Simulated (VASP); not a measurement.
# Si4Ge3 (R-3m) in VASP: further runs

Runs on Si4Ge3. Level: PBE. Tasks: single point.

Program: VASP 6.6.1. These are calculated values, not measurements. Logs are shortened: lines on timing, memory, paths and dates and some standing lists are left out, and cuts for length are marked.

## 1. The cell of the first run

It takes space group R-3m (No. 166, trigonal). The conventional cell has a = 5.704 Å, b = 5.704 Å, c = 13.179 Å, α = 90.00°, β = 90.00°, γ = 120.00°. Si (site symmetry -3m) has 6 Si at 2.75 Å and 6 Ge at 2.85 Å within 3.6 Å. Within 3.6 Å of Si (site symmetry 2/m) lie 4 Ge at 2.75 Å and 6 Si at 2.75 to 2.85 Å. Within 3.6 Å of Ge (site symmetry 2/m) lie 6 Si at 2.75 to 2.85 Å and 4 Ge at 2.85 Å.

The cell was generated, and may not be a known phase.

## 2. Single point, PBE

Input file INCAR:

```
PREC = Accurate
ENCUT = 500
EDIFF = 1E-6
ISMEAR = 0
SIGMA = 0.2
LREAL = F
LASPH = T
NELM = 120
ALGO = Normal
ISIF = 2
LWAVE = F
LCHARG = T
GGA = PE
LELF = T
LVHAR = T
NBANDS = 38
GGA_COMPAT = F
```

Input file KPOINTS:

```
Automatic mesh
0
Gamma
  4 4 4
```

Input file POSCAR:

```
Si4Ge3
1.0
    2.8521504146      1.6466898078      4.3930514813
   -2.8521504146      1.6466898078      4.3930514813
    0.0000000000     -3.2933796211      4.3930514793
Si Ge
4 3
Direct
    0.5000000000      0.5000000000      0.5000000000
    0.5000000000      0.5000000000      0.0000000000
    0.0000000000      0.5000000000      0.5000000000
    0.5000000000      0.0000000000      0.5000000000
    0.0000000000      0.0000000000      0.5000000000
    0.5000000000      0.0000000000      0.0000000000
    0.0000000000      0.5000000000      0.0000000000
```

Potentials or basis: VASP PAW PBE potentials, release 64 (Si, Ge_d).

On the command line:

```
$ cat potpaw_PBE.64/Si/POTCAR potpaw_PBE.64/Ge_d/POTCAR > POTCAR
$ mpirun -np 1 vasp_std > vasp.out
```

OUTCAR:

```text
PREC = Accurate
   ENCUT = 500
   EDIFF = 1E-6
   ISMEAR = 0
   LREAL = F
   LASPH = T
   NELM = 120
   ISIF = 2
   GGA = PE

 ion  position               nearest neighbor table
   1  0.500  0.500  0.500-   3 2.75   4 2.75   4 2.75   3 2.75   2 2.75   2 2.75   6 2.85   6 2.85
                             7 2.85   7 2.85   5 2.85   5 2.85
   2  0.500  0.500  0.000-   6 2.75   7 2.75   6 2.75   7 2.75   1 2.75   1 2.75   4 2.85   3 2.85
                             3 2.85   4 2.85
   3  0.000  0.500  0.500-   1 2.75   5 2.75   5 2.75   1 2.75   7 2.75   7 2.75   2 2.85   2 2.85
                             4 2.85   4 2.85
   4  0.500  0.000  0.500-   1 2.75   5 2.75   1 2.75   5 2.75   6 2.75   6 2.75   2 2.85   2 2.85
                             3 2.85   3 2.85
   5  0.000  0.000  0.500-   3 2.75   4 2.75   3 2.75   4 2.75   6 2.85   7 2.85   7 2.85   6 2.85
                             1 2.85   1 2.85
   6  0.500  0.000  0.000-   2 2.75   2 2.75   4 2.75   4 2.75   5 2.85   1 2.85   1 2.85   5 2.85
                             7 2.85   7 2.85
   7  0.000  0.500  0.000-   2 2.75   2 2.75   3 2.75   3 2.75   5 2.85   5 2.85   1 2.85   1 2.85
                             6 2.85   6 2.85

  LATTYP: Found a trigonal (rhomboedric) cell.
 ALAT       =     5.4904690718
 COS(alpha) =     0.4602956142

  Lattice vectors:

 A1 = (   2.8521504146,   1.6466898078,   4.3930514813)
 A2 = (  -2.8521504146,   1.6466898078,   4.3930514813)
 A3 = (   0.0000000000,  -3.2933796211,   4.3930514793)

Analysis of symmetry for initial positions (statically):
=====================================================================
 Subroutine PRICEL returns:
 Original cell was already a primitive cell.

 Routine SETGRP: Setting up the symmetry group for a
 trigonal (rhombohedral) supercell.

 Subroutine GETGRP returns: Found 12 space group operations
 (whereof 12 operations were pure point group operations)
 out of a pool of 12 trial point group operations.

The static configuration has the point symmetry D_3d.

Analysis of symmetry for dynamics (positions and initial velocities):
=====================================================================
 Subroutine PRICEL returns:
 Original cell was already a primitive cell.

 Routine SETGRP: Setting up the symmetry group for a
 trigonal (rhombohedral) supercell.

 Subroutine GETGRP returns: Found 12 space group operations
 (whereof 12 operations were pure point group operations)
 out of a pool of 12 trial point group operations.

The dynamic configuration has the point symmetry D_3d.

 Subroutine INISYM returns: Found 12 space group operations
 (whereof 12 operations are pure point group operations),
 and found     1 'primitive' translations

----------------------------------------------------------------------------------------

                                     Primitive cell

  volume of cell :     123.7946

  direct lattice vectors                    reciprocal lattice vectors
     2.852150415  1.646689808  4.393051481     0.175306322  0.101213152  0.075877402
    -2.852150415  1.646689808  4.393051481    -0.175306322  0.101213152  0.075877402
     0.000000000 -3.293379621  4.393051479     0.000000000 -0.202426305  0.075877402

  length of vectors
     5.490469072  5.490469072  5.490469072     0.216179992  0.216179992  0.216179992

  position of ions in fractional coordinates (direct lattice)
     0.500000000  0.500000000  0.500000000
     0.500000000  0.500000000  0.000000000
     0.000000000  0.500000000  0.500000000
     0.500000000  0.000000000  0.500000000
     0.000000000  0.000000000  0.500000000
     0.500000000  1.000000000  0.000000000
     1.000000000  0.500000000  0.000000000

  ion indices of the primitive-cell ions
   primitive index   ion index
                 1           1
                 2           2
                 3           3
                 4           4
                 5           5
                 6           6
                 7           7

----------------------------------------------------------------------------------------

 KPOINTS: Automatic mesh

Automatic generation of k-mesh.
 Grid dimensions read from file:
 generate k-points for:    4    4    4

 Generating k-lattice:

  Cartesian coordinates                     Fractional coordinates (reciprocal lattice)
     0.043826581  0.025303288  0.018969351     0.250000000 -0.000000000  0.000000000
    -0.043826581  0.025303288  0.018969351    -0.000000000  0.250000000  0.000000000
     0.000000000 -0.050606576  0.018969350     0.000000000  0.000000000  0.250000000

  Length of vectors
     0.054044998  0.054044998  0.054044998

  Shift w.r.t. Gamma in fractional coordinates (k-lattice)
     0.000000000  0.000000000  0.000000000

 Subroutine IBZKPT returns following result:
 ===========================================

 Found     13 irreducible k-points:

 Following reciprocal coordinates:
            Coordinates               Weight
  0.000000  0.000000  0.000000      1.000000
  0.250000  0.000000  0.000000      6.000000
  0.500000  0.000000  0.000000      3.000000
  0.250000  0.250000  0.000000      6.000000
  0.500000  0.250000 -0.000000     12.000000
 -0.250000  0.250000  0.000000      6.000000
  0.500000  0.500000  0.000000      3.000000
  0.250000  0.250000  0.250000      2.000000
  0.500000  0.250000  0.250000      6.000000
 -0.250000  0.250000  0.250000      6.000000
  0.500000  0.500000  0.250000      6.000000
 -0.250000  0.500000  0.250000      6.000000
  0.500000  0.500000  0.500000      1.000000
   k-points           NKPTS =     13   k-points in BZ     NKDIM =     13   number of bands    NBANDS=     38
   number of dos      NEDOS =    301   number of ions     NIONS =      7
   total plane-waves  NPLWV =  64000
   dimension x,y,z NGX =    40 NGY =   40 NGZ =   40
   dimension x,y,z NGXF=    80 NGYF=   80 NGZF=   80
   ions per type =               4   3
   NGX,Y,Z   is equivalent  to a cutoff of  12.11, 12.11, 12.11 a.u.
   NGXF,Y,Z  is equivalent  to a cutoff of  24.22, 24.22, 24.22 a.u.
 SYSTEM =  unknown system
   PREC   = accura    normal or accurate (medium, high low for compatibility)
   ISTART =      0    job   : 0-new  1-cont  2-samecut
   ICHARG =      2    charge: 1-file 2-atom 10-const
   ISPIN  =      1    spin polarized calculation?
   LNONCOLLINEAR =      F non collinear calculations
   LSORBIT =      F    spin-orbit coupling
   LASPH  =      T    aspherical Exc in radial PAW
   ENCUT  =  500.0 eV  36.75 Ry    6.06 a.u.  10.01 10.01 10.01*2*pi/ulx,y,z
   NELM   =    120;   NELMIN=  2; NELMDL= -5     # of ELM steps
   EDIFF  = 0.1E-05   stopping-criterion for ELM
   LREAL  =      F    real-space projection
   EDIFFG = 0.1E-04   stopping-criterion for IOM
   NSW    =      0    number of steps for IOM
   IBRION =     -1    ionic relax: 0-MD 1-quasi-New 2-CG
   NFREE  =      0    steps in history (QN), initial steepest desc. (CG)
   ISIF   =      2    stress and relaxation
   ISYM   =      2    0-nonsym 1-usesym 2-fastsym
   POTIM  = 0.5000    time-step for ionic-motion
   TEBEG  =    0.0;   TEEND  =   0.0 temperature during run
   PSTRESS=    0.0 pullay stress
   NELECT =      58.0000    total number of electrons
   NUPDOWN=      -1.0000    fix difference up-down
   EMIN   =  10.00;   EMAX   =-10.00  energy-range for DOS
   EFERMI =   0.00;   METHOD = LEGACY
   ISMEAR =     0;   SIGMA  =   0.20  broadening in eV -4-tet -1-fermi 0-gaus
   EFERMI_NEDOS =   21; number of points for ismear=-14 and -15
   IALGO  =     38    algorithm
   IMIX   =      4    mixing-type and parameters
     AMIX     =   0.40;   BMIX     =  1.00
     AMIX_MAG =   1.60;   BMIX_MAG =  1.00
  volume/ion in A,a.u.               =      17.68       119.34
  Fermi-wavevector in a.u.,A,eV,Ry     =   1.271502  2.402790 21.996760  1.616716
  Thomas-Fermi vector in A             =   2.404431
   LORBIT       =      0    0 simple, 1 ext, 2 COOP (PROOUT), +10 PAW based schemes
   GGA     = PE    functional components
   LHFCALC =     F    Hartree Fock is set to
   AEXX    =    0.0000 exact exchange contribution
   IVDW    =     0    specifies the selected vdW correction
   LEPSILON=     F    determine dielectric tensor
   LRPA    =     F    only Hartree local field effects (RPA)
 non-spin polarized calculation
 Gauss-broadening in eV      SIGMA  =   0.20
  energy-cutoff  :      500.00
  volume of cell :      123.79
 maximum number of plane-waves:      3160
   NGX = 19   NGY = 19   NGZ = 19

 number of electron      58.0000041 magnetization

 Free energy of the ion-electron system (eV)
  ---------------------------------------------------
  ext. energy  EPLUGINS =         0.00000000
  ---------------------------------------------------
  free energy    TOTEN  =       -31.87379110 eV

  energy without entropy =      -31.82171334  energy(sigma->0) =      -31.84775222

 E-fermi :   7.3554     XC(G=0): -10.7824

 val. band max:        7.3305253470   @ k =   0.5000   0.5000   0.0000
 cond. band min:       7.3963955847   @ k =   0.5000   0.5000   0.0000
 fundamental gap:      0.0658702377
 Fermi energy:         7.3553884291

 k-point     1 :       0.0000    0.0000    0.0000
  band No.  band energies     occupation
      1     -17.2718      2.00000
      2     -17.2606      2.00000
      3     -17.2606      2.00000
      4     -17.2113      2.00000
      5     -17.2002      2.00000
      6     -17.1983      2.00000
[... 30 lines left out ...]
     37      13.5394      0.00000
     38      13.5395      0.00000

 k-point     2 :       0.2500    0.0000    0.0000
  band No.  band energies     occupation
      1     -17.2620      2.00000
      2     -17.2502      2.00000
      3     -17.2392      2.00000
      4     -17.2052      2.00000
      5     -17.1960      2.00000
      6     -17.1943      2.00000
[... 30 lines left out ...]
     37      13.1391      0.00000
     38      13.3176      0.00000
[... 408 lines left out ...]
     37      10.8953      0.00000
     38      10.9836      0.00000

 k-point    13 :       0.5000    0.5000    0.5000
  band No.  band energies     occupation
      1     -17.2712      2.00000
      2     -17.2606      2.00000
      3     -17.2606      2.00000
      4     -17.2109      2.00000
      5     -17.1992      2.00000
      6     -17.1971      2.00000
[... 30 lines left out ...]
     37      12.2137      0.00000
     38      12.2140      0.00000

------------------------ aborting loop because EDIFF is reached ----------------------------------------

  FORCE on cell =-STRESS in cart. coord.  units (eV):
  Direction    XX          YY          ZZ          XY          YZ          ZX
  --------------------------------------------------------------------------------------
  -------------------------------------------------------------------------------------
  Total        0.3504811      0.3504811      0.5046388     -0.0000000     -0.0000000     -0.0000000
  in kB        4.5360045      4.5360045      6.5311475     -0.0000000     -0.0000000     -0.0000000
  external PRESSURE =       5.2010522 kB  Pullay stress =       0.0000000 kB

 VOLUME and BASIS-vectors are now :
 -----------------------------------------------------------------------------
  energy-cutoff  :      500.00
  volume of cell :      123.79
      direct lattice vectors                 reciprocal lattice vectors
     2.852150415  1.646689808  4.393051481     0.175306322  0.101213152  0.075877402
    -2.852150415  1.646689808  4.393051481    -0.175306322  0.101213152  0.075877402
     0.000000000 -3.293379621  4.393051479     0.000000000 -0.202426305  0.075877402

 POSITION                                       TOTAL-FORCE (eV/Angst)
 -----------------------------------------------------------------------------------
      0.00000     -0.00000      6.58958         0.000000      0.000000      0.000000
      0.00000      1.64669      4.39305         0.000000      0.000000     -0.000000
     -1.42608     -0.82334      4.39305         0.000000     -0.000000     -0.000000
      1.42608     -0.82334      4.39305        -0.000000     -0.000000      0.000000
      0.00000     -1.64669      2.19653        -0.000000      0.000000      0.000000
      1.42608      0.82334      2.19653         0.000000     -0.000000      0.000000
     -1.42608      0.82334      2.19653        -0.000000      0.000000      0.000000
 -----------------------------------------------------------------------------------
    total drift:                               -0.000000      0.000000     -0.000000

  FREE ENERGIE OF THE ION-ELECTRON SYSTEM (eV)
  ---------------------------------------------------
  free  energy   TOTEN  =       -31.8737911040 eV

  energy  without entropy=      -31.8217133406  energy(sigma->0) =      -31.84775222
```

It took 78 s on 1 thread of Intel Xeon 8481C, shared host; peak memory 0.25 GiB.

Results:

| Property | Result |
| --- | --- |
| Free energy | -31.8738 eV |
| Pressure | 0.5 GPa |
| Band gap on the k mesh | zero (bands 29 and 30 overlap by 0.41 eV) |

Levels at points of the mesh, in eV from the Fermi level:
| k point | band 26 | band 27 | band 28 | band 29 | band 30 | band 31 | band 32 | band 33 |
| --- | --- | --- | --- | --- | --- | --- | --- | --- |
| (0.00, 0.00, 0.00) | -4.21 | -3.53 | -3.53 | -3.10 | 2.00 | 3.02 | 3.70 | 3.70 |
| (0.50, 0.00, 0.00) | -2.19 | -1.84 | -1.14 | -0.39 | 1.45 | 1.53 | 1.79 | 2.11 |
| (0.50, 0.50, 0.00) | -1.08 | -0.87 | -0.58 | -0.14 | -0.02 | 0.04 | 0.25 | 1.03 |
| (0.50, 0.50, 0.50) | -1.72 | -1.46 | -1.46 | -0.77 | 2.33 | 2.33 | 2.60 | 2.60 |

Caveat: semilocal functionals underestimate gaps, and a narrow one can read as zero.

## 3. Single point, PBE

This run uses another cell than the first one, of 17.27 Å³/atom.

Input file INCAR:

```
PREC = Accurate
ENCUT = 500
EDIFF = 1E-6
ISMEAR = 0
SIGMA = 0.2
LREAL = False
LASPH = True
NELM = 120
ALGO = Normal
ISIF = 2
LWAVE = False
LCHARG = False
GGA = PE
NBANDS = 38
GGA_COMPAT = False
```

Input file KPOINTS:

```
regular mesh
0
Gamma
  4 4 4
```

Input file POSCAR:

```
Si4Ge3
1.0
    2.7427955402      1.5835537435      4.6388888720
   -2.7427955402      1.5835537435      4.6388888720
    0.0000000000     -3.1671074869      4.6388888720
Si Ge
4 3
Direct
    0.5000000000      0.5000000000      0.0000000000
    0.0000000000      0.5000000000      0.5000000000
    0.5000000000      0.0000000000      0.5000000000
    0.5000000000      0.5000000000      0.5000000000
    0.0000000000      0.0000000000      0.0000000000
    0.1859948751      0.1859948751      0.1859948751
    0.8140051249      0.8140051249      0.8140051249
```

Potentials or basis: VASP PAW PBE potentials, release 64 (Si, Ge_d).

On the command line:

```
$ cat potpaw_PBE.64/Si/POTCAR potpaw_PBE.64/Ge_d/POTCAR > POTCAR
$ mpirun -np 1 vasp_std > vasp.out
```

It took 61 s on 1 thread of Intel Xeon 8481C, shared host; peak memory 0.26 GiB.

It converged, with:

| Item | Value |
| --- | --- |
| Free energy | -31.7683 eV |
| Pressure | 0.3 GPa |
| Band gap on the k mesh | zero (bands 29 and 30 overlap by 1.64 eV) |

Stress tensor (GPa, compression positive):
```
0.11 0.00 0.00
0.00 0.11 0.00
0.00 0.00 0.55
```

Levels at points of the mesh, in eV from the Fermi level:
```tsv
k point	band 26	band 27	band 28	band 29	band 30	band 31	band 32	band 33
(0.00, 0.00, 0.00)	-5.02	-3.27	-3.27	-1.55	-1.55	3.36	3.55	3.55
(0.50, 0.00, 0.00)	-2.59	-1.60	-1.40	-0.98	1.34	1.84	2.01	2.12
(0.50, 0.50, 0.00)	-1.52	-1.32	-0.66	-0.20	-0.20	0.07	0.30	1.22
(0.50, 0.50, 0.50)	-1.90	-1.90	-0.31	-0.31	0.56	0.73	1.92	2.03
```

The gap in the log of VASP goes by the Fermi energy; the results here count the filled bands.